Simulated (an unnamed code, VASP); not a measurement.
**One calculation of MoS2, two programs**

Contents of INCAR:

```
PREC = Accurate
ENCUT = 520
EDIFF = 1E-7
ISMEAR = -1
SIGMA = 0.05
LREAL = False
LASPH = True
NELM = 80
ALGO = Normal
ISIF = 2
LWAVE = False
LCHARG = True
GGA = PS
LELF = True
LVHAR = True
NBANDS = 20
```

Contents of KPOINTS:

```
regular mesh
0
Gamma
  13 13 13
```

POSCAR

```
MoS2
1.0
    1.6289453675      0.9404720464      6.1233300000
   -1.6289453675      0.9404720464      6.1233300000
    0.0000000000     -1.8809440928      6.1233300000
Mo S
1 2
Direct
    0.0000000000      0.0000000000      0.0000000000
    0.7484000000      0.7484000000      0.7484000000
    0.5849000000      0.5849000000      0.5849000000
```

Input for the unnamed code:

```yaml
crystal:
  lattice:
    - [1.6289453675, 0.9404720464, 6.12333]
    - [-1.6289453675, 0.9404720464, 6.12333]
    - [0.0, -1.8809440928, 6.12333]
  atoms:
    - { symbol: Mo, position: [0.0, 0.0, 0.0] }
    - { symbol: S, position: [0.7484, 0.7484, 0.7484] }
    - { symbol: S, position: [0.5849, 0.5849, 0.5849] }
kpoints:
  mp_grid: { grid: [13, 13, 13] }
  band_path:
    path:
      - [0.0, 0.0, 0.0]
      - [0.5, 0.5, 0.5]
      - [0.8176070827, 0.1823929173, 0.5]
      - [0.5, -0.1823929173, 0.1823929173]
      - [0.5, 0.0, 0.0]
      - [0.0, 0.0, 0.0]
      - [0.3411964587, -0.3411964587, 0.0]
      - [0.6588035413, 0.0, 0.3411964587]
      - [0.5, 0.0, 0.5]
    npoints: 5
scf:
  occupations: { method: fermi_dirac, width: 0.05 }
hamiltonian:
  xc: pbesol
  pseudopotentials: { kind: all_electron, lapw: { basis_error: 0.0005 } }
output:
  forces: true
  stress: true
  eigenvalues: true
```

Change from the starting cell: equal xx and yy strain of +3 %.

Alike in both runs: task single point; functional PBEsol; k mesh 13 × 13 × 13; occupations fermi-dirac, width 0.05 eV; no spin polarisation.

|  | VASP | unnamed code |
| --- | --- | --- |
| version | VASP 6.6.1 | unnamed code |
| potentials or method | VASP PAW PBE potentials, release 64 (Mo_sv, S), cutoff 520 eV | all-electron LAPW, scalar-relativistic |

```tsv
	VASP	unnamed code	unnamed code less VASP
pressure (GPa)	-4.3	-4.3	+0.03
traceless stress, the component that is largest in VASP (GPa)	7.28	7.28	+0.002
rms of the force components (eV/Å)	0.173	0.173	-0.0004
```

VASP's potentials were made for PBE, not for PBEsol. Atom by atom the forces differ by 0.000 eV/Å (rms over components). The unnamed code ran all-electron here, and VASP with PAW potentials.

Time and hardware:

|  | unnamed code | VASP |
| --- | --- | --- |
| wall time | 165 s | not given |
| run on | 1 thread | 1 core |
| processor | Intel Xeon Platinum 8488C (Sapphire Rapids) | Intel Xeon Platinum 8488C (Sapphire Rapids) |
| launch command | `dft run input.yaml --threads 1 --pin off --max-ram 6144MiB --backend cpu --events-out ev --progress --plain --runs-dir out` | `mpirun -np 1 vasp_std > vasp.out` |

Each run was timed once on a host shared with other jobs, which can slow it. A run may also have computed things that aren't shown. The unnamed code was a development build.
